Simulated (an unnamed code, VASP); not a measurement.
One calculation of Yb, two programs

Contents of INCAR:

```
PREC = Accurate
ENCUT = 520
EDIFF = 1E-8
ISMEAR = -1
SIGMA = 0.03
LREAL = False
LASPH = True
NELM = 100
ALGO = Normal
ISIF = 2
LWAVE = False
LCHARG = False
GGA = PS
LEFG = True
NBANDS = 18
```

The input KPOINTS:

```
Automatic mesh
0
Gamma
  12 12 12
```

POSCAR

```
Yb
1.0
    0.0000000000      2.6878012292      2.6878012292
    2.6878012292      0.0000000000      2.6878012292
    2.6878012292      2.6878012292      0.0000000000
Yb
1
Direct
    0.0000000000      0.0000000000      0.0000000000
```

Input for the unnamed code:

```yaml
crystal:
  lattice:
    - [0.0, 2.6878012292, 2.6878012292]
    - [2.6878012292, 0.0, 2.6878012292]
    - [2.6878012292, 2.6878012292, 0.0]
  atoms:
    - { symbol: Yb, position: [0.0, 0.0, 0.0] }
kpoints:
  mp_grid: { grid: [12, 12, 12] }
scf:
  occupations: { method: fermi_dirac, width: 0.03 }
hamiltonian:
  xc: pbesol
  pseudopotentials: { kind: paw }
output:
  forces: true
  stress: true
  eigenvalues: true
  efg: { contact_densities: true }
```

Change from the starting cell: volume scaled by 0.96, PAW files.

Alike in both runs: task electric field gradients; functional PBEsol; k mesh 12 × 12 × 12; occupations fermi-dirac, width 0.03 eV; no spin polarisation.

|  | VASP | unnamed code |
| --- | --- | --- |
| version | VASP 6.6.1 | unnamed code |
| potentials or method | VASP PAW PBE potentials, release 64 (Yb) | PAW with the unnamed code's default frozen-core files, scalar-relativistic |
| plane-wave cutoff (eV) | 520 | 420 |
| valence electrons in the cell | 24 | 24 |

```tsv
	VASP	unnamed code	unnamed code less VASP
pressure (GPa)	-3.0	-2.8	+0.24
```

VASP's potentials were made for PBE, not for PBEsol. With one functional, cell and mesh, what is left measures potentials, basis and numerics.

Spin-orbit coupling is off throughout.

Time and hardware:

- unnamed code: 3.4 s of wall time on 1 thread (processor not recorded), started by `dft run input.yaml --threads 1 --pin off --max-ram 3072MiB --backend cpu --events-out ev --progress --plain --runs-dir out`.

Each run was timed once on a host shared with other jobs, which can slow it. A time includes anything else that the run computed. The unnamed code was a development build.
